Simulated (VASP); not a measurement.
Crystal: PdPt3Se8.

```
Pd Pt Se
1.0
    -6.28348    0.10059   -0.01400
     0.03520   -0.07468   -6.53309
     0.12040   -7.60853   -0.08529
Pd Pt Se
1 3 8
Direct
  0.97575 0.99331 0.99424
  0.01225 0.00378 0.50116
  0.00079 0.49759 0.75456
  0.00474 0.50365 0.25215
  0.21650 0.33751 0.00584
  0.20908 0.35040 0.50263
  0.21053 0.83574 0.74925
  0.21105 0.83164 0.24239
  0.77835 0.15378 0.74204
  0.80175 0.16018 0.24605
  0.78969 0.67649 0.49757
  0.78951 0.65595 0.01212
```

```yaml
Program: VASP 6.6.1
Task: relaxation of cell and atoms
Functional: PBE
Potentials_or_basis: VASP PAW PBE potentials, release 64 (Pd, Pt, Se)
Cutoff: 500 eV
k_mesh: 2 × 2 × 2
Occupations: gaussian, width 0.1 eV
Spin: no spin polarisation
```

At the start: pressure -2.1 GPa; volume 26.02 Å³/atom.

Task: Where does the relaxation end?

Result: Over 45 steps the energy falls by 48.8 meV/atom and the volume is 24.00 Å³/atom (-7.7 %); space group P1 (No. 1, to 0.1 Å) before, P-1 (No. 2, to 0.1 Å).

The path:
| step | energy change (eV) | largest force (eV/Å) | pressure (GPa) | volume (Å³) |
| --- | --- | --- | --- | --- |
| 1 | 0.0000 | 1.8237 | -2.14 | 312.22 |
| 3 | -0.4021 | 0.9576 | 1.19 | 300.40 |
| 5 | -0.4978 | 0.3658 | -0.56 | 304.91 |
| 7 | -0.5227 | 0.2339 | 0.25 | 302.44 |
| 9 | -0.5396 | 0.1585 | -0.22 | 303.56 |
| 11 | -0.5448 | 0.1382 | 0.24 | 302.13 |
| 13 | -0.5506 | 0.1219 | -0.16 | 302.97 |
| 15 | -0.5534 | 0.0824 | 0.10 | 302.01 |
| 17 | -0.5555 | 0.0657 | -0.09 | 302.26 |
| 19 | -0.5570 | 0.0772 | 0.14 | 301.23 |
| 21 | -0.5587 | 0.0748 | -0.11 | 301.36 |
| 23 | -0.5613 | 0.0798 | 0.07 | 299.78 |
| 25 | -0.5632 | 0.0670 | -0.20 | 299.62 |
| 27 | -0.5648 | 0.0862 | -0.10 | 298.43 |
| 29 | -0.5651 | 0.1151 | -0.03 | 297.58 |
| 31 | -0.5693 | 0.1217 | 0.15 | 295.42 |
| 33 | -0.5745 | 0.1001 | -0.16 | 294.37 |
| 35 | -0.5751 | 0.1351 | -0.28 | 293.90 |
| 37 | -0.5794 | 0.1209 | 0.08 | 290.98 |
| 39 | -0.5828 | 0.1370 | 0.03 | 288.34 |
| 41 | -0.5843 | 0.0447 | -0.07 | 288.93 |
| 43 | -0.5849 | 0.0385 | 0.04 | 288.03 |
| 45 | -0.5852 | 0.0207 | 0.00 | 288.05 |

Final structure:
```xyz
12
Lattice="-5.9017 0.0242 -0.3073 -0.2729 -0.0007 -6.4971 0.0258 -7.5288 0.0026" Properties=species:S:1:pos:R:3 pbc="T T T"
Pd   -0.0049   -0.0006   -0.0010
Pt   -6.1593   -3.7401   -6.8023
Pt   -6.0167   -5.6232   -3.5543
Pt   -6.0312   -1.8577   -3.5550
Se   -1.3952   -0.0056   -2.1201
Se   -1.3789   -3.7690   -2.1115
Se   -1.5090   -5.6457   -5.3566
Se   -1.5235   -1.8954   -5.3583
Se   -4.6261   -5.6153   -1.4402
Se   -4.6405   -1.8555   -1.4432
Se   -4.7631   -3.7343   -4.6870
Se   -4.7594   -7.5009   -4.6896
```

Caveat: the k points lie up to 0.53 Å⁻¹ apart in the final cell.

Run time: the PBE cell relaxation behind this (12 atoms in its input) took 71 min of wall time on one MPI rank of virtual AMD Turin. Launch command: `mpirun -np 1 vasp_std > vasp.out`. The host was shared with other jobs.
